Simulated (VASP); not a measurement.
# Si (Fd-3m) in VASP: notebook

Runs on Si. Level: PBE+D3(BJ). Tasks: single point, relaxation of cell and atoms.

Everything below comes from runs of VASP 6.6.1. Logs are shortened: lines on timing, memory, paths and dates and some standing lists are left out, and cuts for length are marked.

## 1. The cell of the first run

The structure is cubic, space group Fd-3m (No. 227). The conventional cell has a = 5.421 Å, b = 5.421 Å, c = 5.421 Å, α = 90.00°, β = 90.00°, γ = 90.00°. Si (site symmetry -43m) has 4 Si at 2.35 Å within 3.1 Å.

## 2. Single point, PBE+D3(BJ)

INCAR reads:

```
  PREC = Accurate
  ENCUT = 500
  EDIFF = 1E-6
  ISMEAR = 0
  SIGMA = 0.02
  LREAL = False
  LASPH = True
  NELM = 120
  ALGO = Normal
  ISIF = 2
  LWAVE = False
  LCHARG = False
  GGA = PE
  IVDW = 12
  NBANDS = 11
  GGA_COMPAT = False
```

KPOINTS reads:

```
regular mesh
0
Gamma
  12 12 12
```

POSCAR reads:

```
Si
1.0
    0.0000000000      2.7105460863      2.7105460863
    2.7105460863      0.0000000000      2.7105460863
    2.7105460863      2.7105460863      0.0000000000
Si
2
Direct
    0.0000000000      0.0000000000      0.0000000000
    0.2500000000      0.2500000000      0.2500000000
```

Potentials or basis: VASP PAW PBE potentials, release 64 (Si).

Launch:

```bash
cat potpaw_PBE.64/Si/POTCAR > POTCAR
mpirun -np 1 vasp_std > vasp.out
```

OUTCAR:

```text
PREC = Accurate
   ENCUT = 500
   EDIFF = 1E-6
   ISMEAR = 0
   LREAL = False
   LASPH = True
   NELM = 120
   ISIF = 2
   GGA = PE
   IVDW = 12
 IVDW          = 12

 ion  position               nearest neighbor table
   1  0.000  0.000  0.000-   2 2.35   2 2.35   2 2.35   2 2.35
   2  0.250  0.250  0.250-   1 2.35   1 2.35   1 2.35   1 2.35

  LATTYP: Found a face centered cubic cell.
 ALAT       =     5.4210921726

  Lattice vectors:

 A1 = (   0.0000000000,   2.7105460863,   2.7105460863)
 A2 = (   2.7105460863,   0.0000000000,   2.7105460863)
 A3 = (   2.7105460863,   2.7105460863,   0.0000000000)

Analysis of symmetry for initial positions (statically):
=====================================================================
 Subroutine PRICEL returns:
 Original cell was already a primitive cell.

 Routine SETGRP: Setting up the symmetry group for a
 face centered cubic supercell.

 Subroutine GETGRP returns: Found 48 space group operations
 (whereof 24 operations were pure point group operations)
 out of a pool of 48 trial point group operations.

The static configuration has the point symmetry T_d .
 The point group associated with its full space group is O_h .

Analysis of symmetry for dynamics (positions and initial velocities):
=====================================================================
 Subroutine PRICEL returns:
 Original cell was already a primitive cell.

 Routine SETGRP: Setting up the symmetry group for a
 face centered cubic supercell.

 Subroutine GETGRP returns: Found 48 space group operations
 (whereof 24 operations were pure point group operations)
 out of a pool of 48 trial point group operations.

The dynamic configuration has the point symmetry T_d .
 The point group associated with its full space group is O_h .

 Subroutine INISYM returns: Found 48 space group operations
 (whereof 24 operations are pure point group operations),
 and found     1 'primitive' translations

----------------------------------------------------------------------------------------

                                     Primitive cell

  volume of cell :      39.8291

  direct lattice vectors                    reciprocal lattice vectors
     0.000000000  2.710546086  2.710546086    -0.184464674  0.184464674  0.184464674
     2.710546086  0.000000000  2.710546086     0.184464674 -0.184464674  0.184464674
     2.710546086  2.710546086  0.000000000     0.184464674  0.184464674 -0.184464674

  length of vectors
     3.833291037  3.833291037  3.833291037     0.319502187  0.319502187  0.319502187

  position of ions in fractional coordinates (direct lattice)
     0.000000000  0.000000000  0.000000000
     0.250000000  0.250000000  0.250000000

  ion indices of the primitive-cell ions
   primitive index   ion index
                 1           1
                 2           2

----------------------------------------------------------------------------------------

 KPOINTS: regular mesh

Automatic generation of k-mesh.
 Grid dimensions read from file:
 generate k-points for:   12   12   12

 Generating k-lattice:

  Cartesian coordinates                     Fractional coordinates (reciprocal lattice)
    -0.015372056  0.015372056  0.015372056     0.083333333  0.000000000  0.000000000
     0.015372056 -0.015372056  0.015372056     0.000000000  0.083333333  0.000000000
     0.015372056  0.015372056 -0.015372056     0.000000000  0.000000000  0.083333333

  Length of vectors
     0.026625182  0.026625182  0.026625182

  Shift w.r.t. Gamma in fractional coordinates (k-lattice)
     0.000000000  0.000000000  0.000000000

 Subroutine IBZKPT returns following result:
 ===========================================

 Found     72 irreducible k-points:

 Following reciprocal coordinates:
            Coordinates               Weight
  0.000000  0.000000  0.000000      1.000000
  0.083333  0.000000  0.000000      8.000000
  0.166667  0.000000  0.000000      8.000000
  0.250000  0.000000  0.000000      8.000000
  0.333333  0.000000  0.000000      8.000000
  0.416667  0.000000  0.000000      8.000000
[... 16 lines left out ...]
  0.500000  0.166667  0.000000     24.000000
 -0.416667  0.166667  0.000000     24.000000
 [... further k-points ...]
   k-points           NKPTS =     72   k-points in BZ     NKDIM =     72   number of bands    NBANDS=     11
   number of dos      NEDOS =    301   number of ions     NIONS =      2
   total plane-waves  NPLWV =  21952
   dimension x,y,z NGX =    28 NGY =   28 NGZ =   28
   dimension x,y,z NGXF=    56 NGYF=   56 NGZF=   56
   ions per type =               2
   NGX,Y,Z   is equivalent  to a cutoff of  12.14, 12.14, 12.14 a.u.
   NGXF,Y,Z  is equivalent  to a cutoff of  24.29, 24.29, 24.29 a.u.
 SYSTEM =  unknown system
   PREC   = accura    normal or accurate (medium, high low for compatibility)
   ISTART =      0    job   : 0-new  1-cont  2-samecut
   ICHARG =      2    charge: 1-file 2-atom 10-const
   ISPIN  =      1    spin polarized calculation?
   LNONCOLLINEAR =      F non collinear calculations
   LSORBIT =      F    spin-orbit coupling
   LASPH  =      T    aspherical Exc in radial PAW
   ENCUT  =  500.0 eV  36.75 Ry    6.06 a.u.   6.99  6.99  6.99*2*pi/ulx,y,z
   NELM   =    120;   NELMIN=  2; NELMDL= -5     # of ELM steps
   EDIFF  = 0.1E-05   stopping-criterion for ELM
   LREAL  =      F    real-space projection
   EDIFFG = 0.1E-04   stopping-criterion for IOM
   NSW    =      0    number of steps for IOM
   IBRION =     -1    ionic relax: 0-MD 1-quasi-New 2-CG
   NFREE  =      0    steps in history (QN), initial steepest desc. (CG)
   ISIF   =      2    stress and relaxation
   ISYM   =      2    0-nonsym 1-usesym 2-fastsym
   POTIM  = 0.5000    time-step for ionic-motion
   TEBEG  =    0.0;   TEEND  =   0.0 temperature during run
   PSTRESS=    0.0 pullay stress
   NELECT =       8.0000    total number of electrons
   NUPDOWN=      -1.0000    fix difference up-down
   EMIN   =  10.00;   EMAX   =-10.00  energy-range for DOS
   EFERMI =   0.00;   METHOD = LEGACY
   ISMEAR =     0;   SIGMA  =   0.02  broadening in eV -4-tet -1-fermi 0-gaus
   EFERMI_NEDOS =   21; number of points for ismear=-14 and -15
   IALGO  =     38    algorithm
   IMIX   =      4    mixing-type and parameters
     AMIX     =   0.40;   BMIX     =  1.00
     AMIX_MAG =   1.60;   BMIX_MAG =  1.00
  volume/ion in A,a.u.               =      19.91       134.39
  Fermi-wavevector in a.u.,A,eV,Ry     =   0.958749  1.811772 12.506457  0.919199
  Thomas-Fermi vector in A             =   2.087883
   LORBIT       =      0    0 simple, 1 ext, 2 COOP (PROOUT), +10 PAW based schemes
   GGA     = PE    functional components
   LHFCALC =     F    Hartree Fock is set to
   AEXX    =    0.0000 exact exchange contribution
   IVDW    =    12    specifies the selected vdW correction
   LEPSILON=     F    determine dielectric tensor
   LRPA    =     F    only Hartree local field effects (RPA)
 non-spin polarized calculation
 Gauss-broadening in eV      SIGMA  =   0.02
  energy-cutoff  :      500.00
  volume of cell :       39.83
 maximum number of plane-waves:      1036
   NGX = 13   NGY = 13   NGZ = 13

 number of electron       8.0000001 magnetization

 Free energy of the ion-electron system (eV)
  ---------------------------------------------------
  ext. energy  EPLUGINS =         0.00000000
  ---------------------------------------------------
  free energy    TOTEN  =       -10.84177953 eV

  energy without entropy =      -10.84177953  energy(sigma->0) =      -10.84177953

 E-fermi :   6.0264     XC(G=0):  -9.4302

 val. band max:        5.8793784345   @ k =   0.0000   0.0000   0.0000
 cond. band min:       6.4427134980   @ k =   0.4167   0.4167   0.0000
 fundamental gap:      0.5633350636
 Fermi energy:         6.0263587528

 k-point     1 :       0.0000    0.0000    0.0000
  band No.  band energies     occupation
      1      -6.1146      2.00000
      2       5.8794      2.00000
      3       5.8794      2.00000
      4       5.8794      2.00000
      5       8.4475      0.00000
      6       8.4475      0.00000
      7       8.4475      0.00000
      8       9.3146      0.00000
      9      13.6023      0.00000
     10      13.6023      0.00000
     11      13.8601      0.00000

 k-point     2 :       0.0833    0.0000    0.0000
  band No.  band energies     occupation
      1      -6.0231      2.00000
      2       5.0219      2.00000
      3       5.7351      2.00000
      4       5.7351      2.00000
      5       8.5009      0.00000
      6       8.6599      0.00000
      7       8.6599      0.00000
      8       9.9665      0.00000
      9      13.3323      0.00000
     10      13.3323      0.00000
     11      14.2468      0.00000

 k-point     3 :       0.1667    0.0000    0.0000
  band No.  band energies     occupation
      1      -5.7517      2.00000
      2       3.4968      2.00000
      3       5.4276      2.00000
      4       5.4276      2.00000
      5       8.2508      0.00000
      6       9.0973      0.00000
      7       9.0973      0.00000
      8      11.3848      0.00000
      9      12.9650      0.00000
     10      12.9650      0.00000
     11      14.9920      0.00000

 k-point     4 :       0.2500    0.0000    0.0000
  band No.  band energies     occupation
      1      -5.3111      2.00000
      2       1.9456      2.00000
      3       5.1176      2.00000
      4       5.1176      2.00000
      5       7.9297      0.00000
      6       9.3912      0.00000
      7       9.3912      0.00000
      8      12.8473      0.00000
      9      13.0772      0.00000
     10      13.0772      0.00000
     11      14.8936      0.00000

 k-point     5 :       0.3333    0.0000    0.0000
  band No.  band energies     occupation
      1      -4.7310      2.00000
      2       0.5329      2.00000
      3       4.8765      2.00000
      4       4.8765      2.00000
      5       7.6641      0.00000
      6       9.3885      0.00000
      7       9.3885      0.00000
      8      13.7714      0.00000
      9      13.8725      0.00000
     10      13.8725      0.00000
     11      15.0412      0.00000
[... 211 lines left out ...]
 k-point    21 :       0.3333    0.1667    0.0000
  band No.  band energies     occupation
      1      -4.8090      2.00000
      2       1.4385      2.00000
      3       3.8815      2.00000
      4       4.1267      2.00000
      5       7.8450      0.00000
      6       9.9626      0.00000
      7      10.4104      0.00000
      8      10.9662      0.00000
      9      14.9598      0.00000
     10      15.0699      0.00000
     11      16.3311      0.00000

 k-point    22 :       0.4167    0.1667    0.0000
  band No.  band energies     occupation
      1      -4.1978      2.00000
      2       0.1974      2.00000
      3       3.4409      2.00000
      4       4.0428      2.00000
      5       7.8906      0.00000
      6      10.1569      0.00000
      7      10.7818      0.00000
      8      10.9391      0.00000
      9      15.7994      0.00000
     10      16.0829      0.00000
     11      16.7782      0.00000

 k-point    23 :       0.5000    0.1667    0.0000
  band No.  band energies     occupation
      1      -3.6104      2.00000
      2      -0.7424      2.00000
      3       3.0948      2.00000
      4       4.0971      2.00000
      5       7.9233      0.00000
      6      10.0109      0.00000
      7      10.5063      0.00000
      8      12.3166      0.00000
      9      15.3253      0.00000
     10      16.3724      0.00000
     11      17.6942      0.00000

 k-point    24 :      -0.4167    0.1667    0.0000
  band No.  band energies     occupation
      1      -3.4950      2.00000
      2      -0.9034      2.00000
      3       2.8795      2.00000
      4       4.2821      2.00000
      5       8.0708      0.00000
      6       9.9613      0.00000
      7      10.2790      0.00000
      8      13.8794      0.00000
      9      14.4633      0.00000
     10      14.6769      0.00000
     11      17.0750      0.00000

 [... further k-points ...]

------------------------ aborting loop because EDIFF is reached ----------------------------------------

 Edisp (eV)   -0.63163

 E8    (eV) :    -0.2619

  FORCE on cell =-STRESS in cart. coord.  units (eV):
  Direction    XX          YY          ZZ          XY          YZ          ZX
  --------------------------------------------------------------------------------------
  -------------------------------------------------------------------------------------
  Total      -0.01462    -0.01462    -0.01462    -0.00000    -0.00000    -0.00000
  in kB      -0.58822    -0.58822    -0.58822    -0.00000    -0.00000    -0.00000
  external pressure =       -0.59 kB  Pullay stress =        0.00 kB

 VOLUME and BASIS-vectors are now :
 -----------------------------------------------------------------------------
  energy-cutoff  :      500.00
  volume of cell :       39.83
      direct lattice vectors                 reciprocal lattice vectors
     0.000000000  2.710546086  2.710546086    -0.184464674  0.184464674  0.184464674
     2.710546086  0.000000000  2.710546086     0.184464674 -0.184464674  0.184464674
     2.710546086  2.710546086  0.000000000     0.184464674  0.184464674 -0.184464674

 POSITION                                       TOTAL-FORCE (eV/Angst)
 -----------------------------------------------------------------------------------
      0.00000      0.00000      0.00000         0.000000      0.000000      0.000000
      1.35527      1.35527      1.35527        -0.000000     -0.000000     -0.000000
 -----------------------------------------------------------------------------------
    total drift:                                0.000000      0.000000     -0.000000

  FREE ENERGIE OF THE ION-ELECTRON SYSTEM (eV)
  ---------------------------------------------------
  free  energy   TOTEN  =       -11.4734139077 eV

  energy  without entropy=      -11.4734139077  energy(sigma->0) =      -11.47341391
```

Wall time 26 s (1 thread of Intel Xeon 8481C, shared host); peak memory 0.17 GiB.

What came out:

```yaml
Free_energy: -11.4734 eV
Pressure: -0.1 GPa
Band_gap_on_the_k_mesh: 0.56 eV (least direct gap 2.57 eV)
Dispersion_energy_per_atom: -0.316 eV
```

A k mesh can miss the band edges.

## 3. Single point, PBE+D3(BJ)

INCAR reads:

```
SYSTEM = Si
PREC = Accurate
ENCUT = 500
EDIFF = 1E-6
ISMEAR = 0
SIGMA = 0.02
LREAL = .False.
LASPH = .True.
NELM = 120
ALGO = Normal
ISIF = 2
LWAVE = .False.
LCHARG = .True.
GGA = PE
IVDW = 12
LELF = .True.
LVHAR = .True.
NBANDS = 11
GGA_COMPAT = .False.
```

KPOINTS reads:

```
Automatic mesh
0
Gamma
  12 12 12
  0 0 0
```

POSCAR is that of step 2.

Potentials or basis: VASP PAW PBE potentials, release 64 (Si).

Launch:

```bash
cat potpaw_PBE.64/Si/POTCAR > POTCAR
mpirun -np 1 vasp_std > vasp.out
```

Wall time 11 s (1 thread of Intel Xeon 8481C, shared host); peak memory 0.17 GiB.

Results (log left out):

* Free energy: -11.4734 eV
* Pressure: -0.1 GPa
* Band gap on the k mesh: 0.56 eV (least direct gap 2.57 eV)
* Dispersion energy per atom: -0.316 eV

Levels at points of the mesh, in eV from the valence-band top:
| k point | band 1 | band 2 | band 3 | band 4 | band 5 | band 6 | band 7 | band 8 | band 9 |
| --- | --- | --- | --- | --- | --- | --- | --- | --- | --- |
| (0.00, 0.00, 0.00) | -11.99 | 0.00 | 0.00 | 0.00 | 2.57 | 2.57 | 2.57 | 3.44 | 7.72 |
| (0.50, 0.00, 0.00) | -9.65 | -6.99 | -1.20 | -1.20 | 1.56 | 3.34 | 3.34 | 7.74 | 10.56 |
| (0.50, 0.50, 0.00) | -7.83 | -7.83 | -2.86 | -2.86 | 0.70 | 0.70 | 10.16 | 10.16 | 10.99 |

A k mesh can miss the band edges.

[end of part 1 of 2]
